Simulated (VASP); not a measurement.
# Ga36H4CN36O in VASP: single point with revPBE+D3(BJ)

Aim: the single point of Ga36H4CN36O with revPBE+D3(BJ).

Everything below comes from runs of VASP 6.6.1. Logs are shortened: lines on timing, memory, paths and dates and some standing lists are left out, and cuts for length are marked.

### Step 1. The cell of the first run

The cell holds a slab with vacuum, 78 atoms: a = 9.567 Å, b = 10.370 Å, c = 21.944 Å, α = 90.00°, β = 90.00°, γ = 90.00°.

### Step 2. Single point, revPBE+D3(BJ)

Contents of INCAR:

```
PREC     = Accurate       # precision mode
ENCUT    = 520            # plane-wave cutoff, eV
EDIFF    = 1E-6           # SCF threshold, eV
ISMEAR   = 0              # smearing method
SIGMA    = 0.03           # smearing width, eV
LREAL    = Auto         
LASPH    = T              # aspherical terms in the spheres
NELM     = 120            # most SCF steps
ALGO     = Normal         # electronic algorithm
ISIF     = 2              # what is computed and relaxed
LWAVE    = F              # write WAVECAR
LCHARG   = F              # write CHGCAR
GGA      = RE             # functional
IVDW     = 12             # dispersion correction
NBANDS   = 376            # bands
GGA_COMPAT= F            
NELMDL   = -8
```

Contents of KPOINTS:

```
Automatic mesh
0
Gamma
  1 1 1
```

Contents of POSCAR:

```
Ga36H4CN36O
1.0
    9.5670000000      0.0000000000      0.0000000000
    0.0000000000     10.3700000000      0.0000000000
    0.0000000000      0.0000000000     21.9440950296
Ga N O C H
36 36 1 1 4
Direct
    0.1666666700      0.0000000000      0.1139258600
    0.0000000000      0.2500000000      0.1558772400
   -0.0002659600      0.0056012900      0.2414924000
    0.1663787300      0.2578744000      0.2808625900
    0.1627656900      0.0036981800      0.3681334500
    0.0001224800      0.2715826400      0.3970383600
    0.1666666700      0.5000000000      0.1139258600
    0.0000000000      0.7500000000      0.1558772400
   -0.0003478400      0.5071781700      0.2414077400
    0.1684685000      0.7554148200      0.2828382000
    0.1656501300      0.5066915700      0.3703921600
    0.0016992000      0.7701278200      0.3978893900
    0.5000000000      0.0000000000      0.1139258600
    0.3333333300      0.2500000000      0.1558772400
    0.3333297700      0.0065790500      0.2408165000
    0.5002855200      0.2578705600      0.2808650000
    0.5038923200      0.0036716500      0.3681369400
    0.3333083900      0.2727820100      0.3955882100
    0.5000000000      0.5000000000      0.1139258600
    0.3333333300      0.7500000000      0.1558772400
    0.3333314400      0.5067394000      0.2413654100
    0.4982133000      0.7554224500      0.2828237600
    0.5009941600      0.5066788900      0.3703669100
    0.3333936400      0.7535255700      0.4131586800
    0.8333333300      0.0000000000      0.1139258600
    0.6666666700      0.2500000000      0.1558772400
    0.6669348800      0.0056023400      0.2414917300
    0.8333338000      0.2572075100      0.2812701400
    0.8333274000      0.0038592900      0.3716844600
    0.6665290100      0.2715791600      0.3970437600
    0.8333333300      0.5000000000      0.1139258600
    0.6666666700      0.7500000000      0.1558772400
    0.6670193700      0.5071963800      0.2414021500
    0.8333428700      0.7565936100      0.2816920400
    0.8333125700      0.5048949600      0.3714070400
    0.6649950700      0.7700930900      0.3978896900
    0.1666666700      0.1885000000      0.1139258600
    0.0000000000      0.4385000000      0.1558772400
   -0.0000457400      0.1928255900      0.2426906600
    0.1663142000      0.4449291800      0.2817460800
    0.1666967300      0.1912528100      0.3684209200
    0.0003705500      0.4455139600      0.4083512800
    0.1666666700      0.6885000000      0.1139258600
    0.0000000000      0.9385000000      0.1558772400
    0.0005519200      0.6941733500      0.2428986600
    0.1678063000      0.9440438100      0.2820370200
    0.1685338200      0.6940261300      0.3686090000
    0.0008053800      0.9452809700      0.4086685600
    0.5000000000      0.1885000000      0.1139258600
    0.3333333300      0.4385000000      0.1558772400
    0.3333338700      0.1934788100      0.2426693100
    0.5003623200      0.4449237500      0.2817369800
    0.4999403000      0.1912470300      0.3684333200
    0.3333312100      0.4460520100      0.4062646600
    0.5000000000      0.6885000000      0.1139258600
    0.3333333300      0.9385000000      0.1558772400
    0.3333334300      0.6934482500      0.2423279500
    0.4988604400      0.9440503500      0.2820358400
    0.4981813000      0.6940181400      0.3685715900
    0.3333154800      0.9427202000      0.4062843000
    0.8333333300      0.1885000000      0.1139258600
    0.6666666700      0.4385000000      0.1558772400
    0.6667086500      0.1928276800      0.2426916000
    0.8333225000      0.4447809000      0.2822289600
    0.8333249300      0.1918138300      0.3687398900
    0.6662552300      0.4455140000      0.4083660300
    0.8333333300      0.6885000000      0.1139258600
    0.6666666700      0.9385000000      0.1558772400
    0.6661356200      0.6941862500      0.2428923800
    0.8333317300      0.9444802800      0.2825735100
    0.8333557500      0.6926571600      0.3693259500
    0.6658575600      0.9452570000      0.4086604500
    0.3338875100      0.7406239600      0.4959923400
    0.3352633400      0.6239423400      0.5296086600
    0.3355033300      0.6485160200      0.5784534900
    0.2429415700      0.5633540200      0.5202111100
    0.4284336300      0.5647047700      0.5198696100
    0.3333352400      0.9701430800      0.4512306600
```

Potentials or basis: VASP PAW PBE potentials, release 64 (Ga_d, N, O, C, H).

The run is started by

```
$ cat potpaw_PBE.64/Ga_d/POTCAR potpaw_PBE.64/N/POTCAR potpaw_PBE.64/O/POTCAR potpaw_PBE.64/C/POTCAR potpaw_PBE.64/H/POTCAR > POTCAR
$ mpirun -np 1 vasp_gam > vasp.out
```

OUTCAR:

```text
PREC = Accurate
   ENCUT = 520
   EDIFF = 1E-6
   ISMEAR = 0
   LREAL = Auto
   LASPH = T
   NELM = 120
   ISIF = 2
   GGA = RE
   IVDW = 12
   NELMDL = -8
 IVDW          = 12

 ion  position               nearest neighbor table
   1  0.167  0.000  0.114-  56 1.95  44 1.95  37 1.95
   2  0.000  0.250  0.156-  37 1.95  61 1.95  38 1.95  39 2.00
   3  1.000  0.006  0.241-  70 1.94  39 1.94  46 1.95  44 2.00
   4  0.166  0.258  0.281-  39 1.92  51 1.92  40 1.94  41 2.04
   5  0.163  0.004  0.368-  48 1.89  60 1.94  41 1.95  46 1.99
   6  0.000  0.272  0.397-  42 1.82  65 1.90  41 1.90
   7  0.167  0.500  0.114-  50 1.95  38 1.95  43 1.95
   8  0.000  0.750  0.156-  43 1.95  67 1.95  44 1.95  45 2.00
   9  1.000  0.507  0.241-  40 1.93  64 1.94  45 1.94  38 2.01
  10  0.168  0.755  0.283-  57 1.92  45 1.94  46 1.96  47 1.99
  11  0.166  0.507  0.370-  54 1.89  42 1.90  47 1.94  40 2.05
  12  0.002  0.770  0.398-  48 1.83  47 1.89  71 1.91
  13  0.500  0.000  0.114-  56 1.95  68 1.95  49 1.95
  14  0.333  0.250  0.156-  37 1.95  49 1.95  50 1.95  51 1.99
  15  0.333  0.007  0.241-  46 1.94  58 1.94  51 1.94  56 1.99
  16  0.500  0.258  0.281-  63 1.92  51 1.92  52 1.94  53 2.04
  17  0.504  0.004  0.368-  72 1.89  60 1.94  53 1.95  58 1.99
[... 40 lines left out ...]
  58  0.499  0.944  0.282-  15 1.94  27 1.95  22 1.96  17 1.99
  59  0.498  0.694  0.369-  36 1.89  23 1.94  24 1.96  22 1.99
  60  0.333  0.943  0.406-  78 1.03   5 1.94  17 1.94  24 1.97
  61  0.833  0.188  0.114-  26 1.95   2 1.95  25 1.95
  62  0.667  0.438  0.156-  31 1.95  19 1.95  26 1.95  33 2.01
  63  0.667  0.193  0.243-  16 1.92  28 1.92  27 1.94  26 2.00
  64  0.833  0.445  0.282-  33 1.94   9 1.94  28 1.95  35 2.05
  65  0.833  0.192  0.369-   6 1.90  30 1.90  29 1.95  28 2.04
  66  0.666  0.446  0.408-  30 1.82  35 1.90  23 1.90
  67  0.833  0.688  0.114-  32 1.95   8 1.95  31 1.95
  68  0.667  0.938  0.156-  25 1.95  13 1.95  32 1.95  27 2.00
  69  0.666  0.694  0.243-  34 1.92  22 1.94  33 1.94  32 2.00
  70  0.833  0.944  0.283-  27 1.94   3 1.94  34 1.95  29 2.05
  71  0.833  0.693  0.369-  36 1.91  12 1.91  35 1.95  34 2.03
  72  0.666  0.945  0.409-  36 1.83  17 1.89  29 1.90
  73  0.334  0.741  0.496-  74 1.42  24 1.82
  74  0.335  0.624  0.530-  75 1.10  76 1.10  77 1.10  73 1.42
  75  0.336  0.649  0.578-  74 1.10
  76  0.243  0.563  0.520-  74 1.10
  77  0.428  0.565  0.520-  74 1.10
  78  0.333  0.970  0.451-  60 1.03

  LATTYP: Found a simple orthorhombic cell.
 ALAT       =     9.5670000000
 B/A-ratio  =     1.0839343577
 C/A-ratio  =     2.2937279220

  Lattice vectors:

 A1 = (   9.5670000000,   0.0000000000,   0.0000000000)
 A2 = (   0.0000000000,  10.3700000000,   0.0000000000)
 A3 = (   0.0000000000,   0.0000000000,  21.9440950296)

Analysis of symmetry for initial positions (statically):
=====================================================================
 Subroutine PRICEL returns:
 Original cell was already a primitive cell.

 Routine SETGRP: Setting up the symmetry group for a
 simple orthorhombic supercell.

 Subroutine GETGRP returns: Found  1 space group operations
 (whereof  1 operations were pure point group operations)
 out of a pool of  8 trial point group operations.

The static configuration has the point symmetry C_1 .

Analysis of symmetry for dynamics (positions and initial velocities):
=====================================================================
 Subroutine PRICEL returns:
 Original cell was already a primitive cell.

[... 209 lines left out ...]
 Subroutine IBZKPT returns following result:
 ===========================================

 Found      1 irreducible k-points:

 Following reciprocal coordinates:
            Coordinates               Weight
  0.000000  0.000000  0.000000      1.000000
   k-points           NKPTS =      1   k-points in BZ     NKDIM =      1   number of bands    NBANDS=    376
   number of dos      NEDOS =    301   number of ions     NIONS =     78
   total plane-waves  NPLWV = 967680
   dimension x,y,z NGX =    72 NGY =   80 NGZ =  168
   dimension x,y,z NGXF=   144 NGYF=  160 NGZF=  336
   ions per type =              36  36   1   1   4
   NGX,Y,Z   is equivalent  to a cutoff of  12.51, 12.83, 12.73 a.u.
   NGXF,Y,Z  is equivalent  to a cutoff of  25.02, 25.65, 25.45 a.u.
 SYSTEM =  unknown system
   PREC   = accura    normal or accurate (medium, high low for compatibility)
   ISTART =      0    job   : 0-new  1-cont  2-samecut
   ICHARG =      2    charge: 1-file 2-atom 10-const
   ISPIN  =      1    spin polarized calculation?
   LNONCOLLINEAR =      F non collinear calculations
   LSORBIT =      F    spin-orbit coupling
   LASPH  =      T    aspherical Exc in radial PAW
   ENCUT  =  520.0 eV  38.22 Ry    6.18 a.u.  17.79 19.28 40.80*2*pi/ulx,y,z
   NELM   =    120;   NELMIN=  2; NELMDL= -8     # of ELM steps
   EDIFF  = 0.1E-05   stopping-criterion for ELM
   LREAL  =      T    real-space projection
   EDIFFG = 0.1E-04   stopping-criterion for IOM
   NSW    =      0    number of steps for IOM
   IBRION =     -1    ionic relax: 0-MD 1-quasi-New 2-CG
   NFREE  =      0    steps in history (QN), initial steepest desc. (CG)
   ISIF   =      2    stress and relaxation
   ISYM   =      2    0-nonsym 1-usesym 2-fastsym
   POTIM  = 0.5000    time-step for ionic-motion
   TEBEG  =    0.0;   TEEND  =   0.0 temperature during run
   PSTRESS=    0.0 pullay stress
   NELECT =     662.0000    total number of electrons
   NUPDOWN=      -1.0000    fix difference up-down
   EMIN   =  10.00;   EMAX   =-10.00  energy-range for DOS
   EFERMI =   0.00;   METHOD = LEGACY
   ISMEAR =     0;   SIGMA  =   0.03  broadening in eV -4-tet -1-fermi 0-gaus
   EFERMI_NEDOS =   21; number of points for ismear=-14 and -15
   IALGO  =     38    algorithm
   IMIX   =      4    mixing-type and parameters
     AMIX     =   0.40;   BMIX     =  1.00
     AMIX_MAG =   1.60;   BMIX_MAG =  1.00
  volume/ion in A,a.u.               =      27.91       188.35
  Fermi-wavevector in a.u.,A,eV,Ry     =   1.100872  2.080346 16.489156  1.211919
  Thomas-Fermi vector in A             =   2.237290
   LORBIT       =      0    0 simple, 1 ext, 2 COOP (PROOUT), +10 PAW based schemes
   GGA     = RE    functional components
   LHFCALC =     F    Hartree Fock is set to
   AEXX    =    0.0000 exact exchange contribution
   IVDW    =    12    specifies the selected vdW correction
   LEPSILON=     F    determine dielectric tensor
   LRPA    =     F    only Hartree local field effects (RPA)
 non-spin polarized calculation
 Gauss-broadening in eV      SIGMA  =   0.03
  energy-cutoff  :      520.00
  volume of cell :     2177.07
 maximum number of plane-waves:     29305
 NGX is ok and might be reduce to    70
   NGX = 35   NGY = 39   NGZ = 81

 number of electron     661.9999947 magnetization

 Free energy of the ion-electron system (eV)
  ---------------------------------------------------
  ext. energy  EPLUGINS =         0.00000000
  ---------------------------------------------------
  free energy    TOTEN  =      -421.34907748 eV

  energy without entropy =     -421.34907748  energy(sigma->0) =     -421.34907748

 E-fermi :  -0.6419     XC(G=0):  -5.2357

 val. band max:       -0.8217387478   @ k =   0.0000   0.0000   0.0000
 cond. band min:      -0.0838402720   @ k =   0.0000   0.0000   0.0000
 fundamental gap:      0.7378984758
 Fermi energy:        -0.6418945751

 k-point     1 :       0.0000    0.0000    0.0000
  band No.  band energies     occupation
      1     -19.7435      2.00000
      2     -17.2743      2.00000
      3     -16.9581      2.00000
      4     -16.9242      2.00000
      5     -16.8375      2.00000
      6     -16.8315      2.00000
[... 335 lines left out ...]
    342       2.2323      0.00000
    343       2.8266      0.00000
 [bands above 343 left out]

------------------------ aborting loop because EDIFF is reached ----------------------------------------

 Edisp (eV)  -27.60864

 E6    (eV) :    -8.8030

 E8    (eV) :   -18.8056

  FORCE on cell =-STRESS in cart. coord.  units (eV):
  Direction    XX          YY          ZZ          XY          YZ          ZX
  --------------------------------------------------------------------------------------
  -------------------------------------------------------------------------------------
  Total      23.27029    -3.44365   -10.68002    -0.00172    -7.29156    -0.00085
  in kB      17.12538    -2.53430    -7.85978    -0.00126    -5.36610    -0.00062
  external pressure =        2.24 kB  Pullay stress =        0.00 kB

 VOLUME and BASIS-vectors are now :
 -----------------------------------------------------------------------------
  energy-cutoff  :      520.00
  volume of cell :     2177.07
      direct lattice vectors                 reciprocal lattice vectors
     9.567000000  0.000000000  0.000000000     0.104525975  0.000000000  0.000000000
     0.000000000 10.370000000  0.000000000     0.000000000  0.096432015  0.000000000
     0.000000000  0.000000000 21.944095030     0.000000000  0.000000000  0.045570346

 POSITION                                       TOTAL-FORCE (eV/Angst)
 -----------------------------------------------------------------------------------
      1.59450      0.00000      2.50000        -0.015515      1.901077      1.513402
      0.00000      2.59250      3.42058        -0.004041     -0.978562     -1.160791
      9.56446      0.05809      5.29933        -0.002321      0.010303      0.023123
      1.59175      2.67416      6.16328        -0.002145      0.011219     -0.029700
      1.55718      0.03835      8.07836        -0.018582     -0.008997     -0.060622
      0.00117      2.81631      8.71265        -0.000921      0.003572      0.001336
[... 70 lines left out ...]
      4.09882      5.85599     11.40807         0.025959     -0.023413     -0.003975
      3.18902     10.06038      9.90185         0.000481      0.007835     -0.026959
 -----------------------------------------------------------------------------------
    total drift:                               -0.006030     -0.022513      0.002793

  FREE ENERGIE OF THE ION-ELECTRON SYSTEM (eV)
  ---------------------------------------------------
  free  energy   TOTEN  =      -448.9577215001 eV

  energy  without entropy=     -448.9577215001  energy(sigma->0) =     -448.95772150
```

Wall time 1.5 h (1 thread of Intel Xeon 8259CL, shared host); peak memory 1.8 GiB.

What came out:

```yaml
Free_energy: -448.9577 eV
Largest_force: 2.456 eV/Å
Band_gap_on_the_k_mesh: 0.74 eV
Dispersion_energy_per_atom: -0.354 eV
```

Forces in eV/Å, atoms in the order of the input:
```
Ga  -0.016  1.901  1.513
Ga  -0.004 -0.979 -1.161
Ga  -0.002  0.010  0.023
Ga  -0.002  0.011 -0.030
Ga  -0.019 -0.009 -0.061
Ga  -0.001  0.004  0.001
Ga   0.002  1.908  1.511
Ga   0.022 -1.022 -1.075
Ga   0.000  0.003  0.025
Ga   0.004  0.004 -0.019
Ga   0.011 -0.019 -0.046
Ga   0.009  0.001  0.000
Ga   0.016  1.901  1.513
Ga   0.000 -0.945 -1.200
Ga   0.001  0.009  0.018
Ga   0.003  0.010 -0.029
Ga   0.018 -0.006 -0.061
Ga   0.003  0.030 -0.004
Ga  -0.002  1.908  1.511
Ga   0.000 -1.033 -1.116
Ga   0.000  0.002  0.026
Ga  -0.004  0.004 -0.018
Ga  -0.008 -0.018 -0.044
Ga   0.001 -0.022 -0.103
Ga   0.000  1.907  1.547
Ga   0.004 -0.979 -1.160
Ga   0.002  0.011  0.023
Ga  -0.001  0.007 -0.026
Ga   0.000 -0.006 -0.056
Ga  -0.001  0.004  0.001
Ga   0.000  1.895  1.494
Ga  -0.022 -1.022 -1.076
Ga   0.000  0.002  0.025
Ga   0.000  0.009 -0.028
Ga   0.000 -0.010 -0.059
Ga  -0.010  0.004 -0.001
N    0.004 -0.605  0.350
N   -0.012 -0.325 -0.725
N    0.002  0.000  0.014
N   -0.002  0.006 -0.013
N    0.013 -0.034 -0.006
N    0.003  0.025  0.077
N   -0.009 -0.583  0.335
N    0.005 -0.312 -0.703
N    0.000  0.005  0.016
N    0.007 -0.003 -0.010
N    0.015 -0.008 -0.022
N    0.008  0.024  0.082
N   -0.004 -0.605  0.350
N    0.000 -0.339 -0.748
N    0.000 -0.003  0.015
N    0.001  0.006 -0.013
N   -0.012 -0.035 -0.007
N   -0.001  0.013  0.052
N    0.009 -0.583  0.335
N    0.000 -0.315 -0.757
N    0.000  0.004  0.017
N   -0.007 -0.003 -0.010
N   -0.014 -0.010 -0.022
N    0.000  0.048  0.044
N    0.000 -0.612  0.338
N    0.012 -0.325 -0.726
N   -0.001 -0.001  0.014
N    0.001  0.009 -0.014
N    0.000 -0.031 -0.016
N   -0.002  0.026  0.075
N    0.000 -0.576  0.352
N   -0.005 -0.312 -0.704
N    0.000  0.005  0.016
N    0.001  0.005 -0.012
N    0.000 -0.025 -0.010
N   -0.008  0.022  0.083
O   -0.005  0.243 -0.021
C   -0.009 -0.247  0.106
H    0.003  0.013  0.044
H   -0.023 -0.025 -0.004
H    0.026 -0.023 -0.004
H    0.000  0.008 -0.027
```

Levels at points of the mesh, in eV from the valence-band top:
| k point | band 327 | band 328 | band 329 | band 330 | band 331 | band 332 | band 333 | band 334 | band 335 | band 336 |
| --- | --- | --- | --- | --- | --- | --- | --- | --- | --- | --- |
| (0.00, 0.00, 0.00) | -0.34 | -0.26 | -0.26 | -0.25 | 0.00 | 0.74 | 1.48 | 1.80 | 1.81 | 1.89 |

Caveat: the k points lie up to 0.66 Å⁻¹ apart; there is no dipole correction, which matters where the two faces differ; semilocal functionals underestimate gaps, and a narrow one can read as zero; the PAW data sets were made with another functional, which shifts forces and pressure a little.
